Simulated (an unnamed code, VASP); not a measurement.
## Cu in VASP and in the unnamed code

```
CELL_PARAMETERS angstrom
1.27950 -2.21615 0.00000
1.27950 2.21615 0.00000
0.00000 0.00000 4.22115
ATOMIC_POSITIONS crystal
Cu 0.66667 0.33333 0.25000
Cu 0.33333 0.66667 0.75000
```

Alike in both runs: task single point; functional PBE; k mesh 15 × 15 × 8; occupations fermi-dirac, width 0.08 eV; no spin polarisation.

|  | VASP | unnamed code |
| --- | --- | --- |
| version | VASP 6.6.1 | unnamed code |
| potentials or method | VASP PAW PBE potentials, release 64 (Cu), cutoff 520 eV | all-electron LAPW, scalar-relativistic |

|  | VASP | unnamed code | unnamed code less VASP |
| --- | --- | --- | --- |
| pressure (GPa) | 0.7 | 0.0 | -0.76 |
| traceless stress, the component that is largest in VASP (GPa) | 0.24 | 0.24 | -0.002 |

The unnamed code ran all-electron here, and VASP with PAW potentials.

Cost of the runs:

|  | VASP | unnamed code |
| --- | --- | --- |
| wall time | not given | 4.1 s |
| run on | 1 core | 2 threads |
| processor | Intel Xeon 6975P-C (Granite Rapids) | AMD EPYC 9R45 (Zen 5) |
| launch command | `mpirun -np 1 vasp_std > vasp.out` | `dft run input.yaml --threads 2 --pin off --max-ram 4096MiB --backend cpu --events-out ev --progress --plain --runs-dir out` |

Each time is that of a single run on a shared host, so it is rough. A time includes anything else that the run computed. The unnamed code was a development build.
